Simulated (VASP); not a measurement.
Input of a VASP 6.6.1 run:

Contents of INCAR:

```
ALGO     = Normal         # electronic algorithm
EDIFF    = 1E-6           # SCF threshold, eV
ENCUT    = 500            # plane-wave cutoff, eV
GGA      = PE             # functional
GGA_COMPAT= F            
ISIF     = 2              # what is computed and relaxed
ISMEAR   = -1             # smearing method
LASPH    = T              # aspherical terms in the spheres
LCHARG   = T              # write CHGCAR
LELF     = T              # ELF
LREAL    = F              # projectors in reciprocal space
LVHAR    = T            
LWAVE    = F              # write WAVECAR
NBANDS   = 16             # bands
NELM     = 120            # most SCF steps
PREC     = Accurate       # precision mode
SIGMA    = 0.05           # smearing width, eV
```

The input KPOINTS:

```
k-points
0
Gamma
  6 6 6
```

POSCAR

```
TiTe
1.0
   -0.0331059896      3.3105989600      3.3105989600
    3.3105989600     -0.0331059896      3.3105989600
    3.2774929704      3.2774929704      0.0000000000
Ti Te
1 1
Direct
    0.0000000000      0.0000000000      0.0000000000
    0.2500000000      0.2500000000      0.2500000000
```

Potentials or basis: VASP PAW PBE potentials, release 64 (Ti_sv, Te).

The run is started by

```bash
$ cat potpaw_PBE.64/Ti_sv/POTCAR potpaw_PBE.64/Te/POTCAR > POTCAR
$ mpirun -np 1 vasp_std > vasp.out
```

Problem. What does it give for the pressure?

Solution. -6.2 GPa.

Problem. Predict the largest force.

Solution. 0.097 eV/Å.

Stress tensor (GPa, compression positive):
```
-6.17  0.39  0.00
 0.39 -6.17  0.00
 0.00  0.00 -6.16
```

Caveat: the cell stands under tension.

Cost: the PBE single point behind this (2 atoms in its input) needed 56 s (wall time) on one MPI rank of Intel Xeon (Emerald Rapids). The host was shared with other jobs.
